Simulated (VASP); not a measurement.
Crystal: CsBr.

```
Cs Br
1.0
     0.00000    3.69353    3.69353
     3.69353    0.00000    3.69353
     3.69353    3.69353    0.00000
Cs Br
1 1
Cartesian
  0.0000 0.0000 0.0000
  3.6935 3.6935 3.6935
```

This cell differs from its parent crystal: strain +1.0%.

Base run:

| Quantity | Value |
| --- | --- |
| Program | VASP 6.6.1 |
| Functional | r2SCAN |
| Potentials or basis | VASP PAW PBE potentials, release 64 (Cs_sv, Br) |
| Cutoff | 550 eV |
| k mesh | 6 × 6 × 6 |
| Occupations | gaussian, width 0.01 eV |
| Spin | no spin polarisation |

Its results: band gap on the k mesh 4.82 eV; pressure -0.3 GPa.

Q: The run is repeated on the same cell with these changes: functional from r2SCAN to PBE; cutoff from 550 eV to 500 eV; occupations from gaussian, width 0.01 eV to fermi-dirac, width 0.02 eV. What comes out?

A: Band gap on the k mesh 4.26 eV; pressure 0.0 GPa.

Caveats: the structure was generated, so it needn't be the stable form of CsBr; spin-orbit coupling is left out, which moves the levels of the heavy elements; the PAW data sets were made with another functional, which shifts forces and pressure a little (at least some runs).

Wall times with 2 atoms in the input: PBE single point, 41 s; r2SCAN single point, 3.5 min. They ran on one MPI rank of Intel Xeon 8259CL. Launch command: `mpirun -np 1 vasp_std > vasp.out`. This isn't a like-for-like benchmark. The hosts were shared with other jobs, which can slow a run.
